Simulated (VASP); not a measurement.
Set up this calculation in VASP 6.6.1, as the native input.

| Quantity | Value |
| --- | --- |
| Task | single point |
| Functional | LDA |
| Potentials or basis | VASP PAW LDA potentials, release 64 (Si) |
| Cutoff | 500 eV |
| k mesh | 10 × 10 × 6 |
| Occupations | methfessel-paxton, width 0.15 eV |
| Spin | no spin polarisation |
| Dipole correction | no |
| Further INCAR settings | ALGO = Normal; EDIFF = 1e-06; NBANDS = 16 |

The structure of Si lies in POSCAR:

```
Si
1.0
    3.8313170000      0.0000000000      0.0000000000
   -1.9156590000      3.3180180000      0.0000000000
    0.0000000000      0.0000000000      6.3326220000
Si
4
Direct
    0.3333333333      0.6666666667      0.0630090000
    0.6666666667      0.3333333333      0.5630100000
    0.3333333333      0.6666666667      0.4369910000
    0.6666666667      0.3333333333      0.9369900000
```

This isn't the form of Si at room conditions, which is diamond.

The input as run:

INCAR

```
  PREC = Accurate
  ENCUT = 500
  EDIFF = 1E-6
  ISMEAR = 1
  SIGMA = 0.15
  LREAL = False
  LASPH = True
  NELM = 120
  ALGO = Normal
  ISIF = 2
  LWAVE = False
  LCHARG = False
  NBANDS = 16
  GGA_COMPAT = False
```

KPOINTS

```
Automatic mesh
0
Gamma
  10 10 6
```

Potentials or basis: VASP PAW LDA potentials, release 64 (Si).

Run with:

```console
$ cat potpaw_LDA.64/Si/POTCAR > POTCAR
$ mpirun -np 1 vasp_std > vasp.out
```

Results of the run:

```json
{
 "Pressure": "-2.0 GPa",
 "Largest force": "0.014 eV/Å",
 "Band gap on the k mesh": "0.31 eV (least direct gap 0.93 eV)"
}
```

Wall time 26 s on 1 thread of Intel Xeon 8481C (shared host), peak memory 0.18 GiB.
